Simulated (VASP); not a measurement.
A run of VASP 6.6.1 is set up as follows.

File INCAR:

```
SYSTEM = TiH
PREC     = Accurate       ! precision mode
ENCUT    = 400            ! plane-wave cutoff, eV
EDIFF    = 1E-6           ! SCF threshold, eV
ISMEAR   = -1             ! smearing method
SIGMA    = 0.1            ! smearing width, eV
LREAL    = .False.        ! projectors in reciprocal space
LASPH    = .True.         ! aspherical terms in the spheres
NELM     = 200            ! most SCF steps
ALGO     = Normal         ! electronic algorithm
ISIF     = 2              ! what is computed and relaxed
LWAVE    = .False.        ! write WAVECAR
LCHARG   = .False.        ! write CHGCAR
ISPIN    = 2              ! spin polarisation
MAGMOM   = 2 -1           ! initial moments
LORBIT   = 11             ! projections on sites
LMAXMIX  = 4              ! l up to which the mixer works
GGA      = PE             ! functional
NBANDS   = 18             ! bands
GGA_COMPAT= .False.
```

File KPOINTS:

```
Automatic mesh
0
Gamma
  1 1 1
  0 0 0
```

Contents of POSCAR:

```
TiH
1.0
    9.4810000000      0.0000000000      0.0000000000
    0.0000000000      8.7400000000      0.0000000000
    0.0000000000      0.0000000000      9.1130000000
Ti H
1 1
Direct
    0.7380004000      0.0877107000      0.2532325000
    0.7976844000      0.0304336000      0.4122934000
```

Potentials or basis: VASP PAW PBE potentials, release 64 (Ti_sv, H).

Launch:

```console
$ cat potpaw_PBE.64/Ti_sv/POTCAR potpaw_PBE.64/H/POTCAR > POTCAR
$ mpirun -np 1 vasp_gam > vasp.out
```

**Question.** What does it give for the site moments?

**Answer.** Ti +1.95; H -0.01 μB.

**Question.** Estimate the net moment.

**Answer.** 3.00 μB per cell.

Forces in eV/Å, atoms in the order of the input:
```
Ti  -0.454  0.401 -1.171
H    0.454 -0.401  1.171
```

Run time: the PBE single point behind this (2 atoms in its input) took 2.1 min of wall time on one MPI rank of Intel Xeon 8481C. The host was shared with other jobs.
